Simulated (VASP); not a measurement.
Runs of VASP 6.6.1 on HfW. The structure is that of space group F-43m (No. 216), or close to it. The cells are those of the table. 

```tsv
task	cell	k mesh	cutoff (eV)	gap on the mesh (eV)	pressure (GPa)	relaxed volume (Å³/atom)
relaxation of cell and atoms	relaxed from a = 4.346 Å, angles 60.0°, 2 atoms	16 × 16 × 16	600	none	0.0	(a)
single point	a = 4.346 Å, angles 60.0°, 2 atoms	6 × 6 × 6	520	none	-0.3	-
single point	a = 4.346 Å, angles 60.0°, 2 atoms	16 × 16 × 16	520	none	-0.2	-
relaxation of cell and atoms	relaxed from a = 4.144 Å, angles 60.0°, 2 atoms	6 × 6 × 6	600	none	-0.1	28.94
```

Alike in all rows: level PBE; potentials or basis VASP PAW PBE potentials, release 64 (Hf_pv, W_sv); no spin polarisation; smearing gaussian 0.1 eV.

Problem. Fill in the values left out.

Solution. (a) 28.93.

Caveats: spin-orbit coupling is left out, which moves the levels of the heavy elements; the volume moved by over 15 % at a fixed basis, so the end points are rough (at least some runs).

A k mesh can miss the band edges, and the runs leave out spin-orbit coupling on Hf, W.

A gap of «none» marks levels without a gap at the run's occupations.

Wall-clock times with 2 atoms in the input: PBE single point (2 runs), 53 s to 7.2 min each; PBE cell relaxation (2 runs), 2.6 to 23 min each. They ran on one MPI rank of Intel Xeon 8259CL. Launch command: `mpirun -np 1 vasp_std > vasp.out`. This isn't a like-for-like benchmark. The hosts were shared with other jobs.
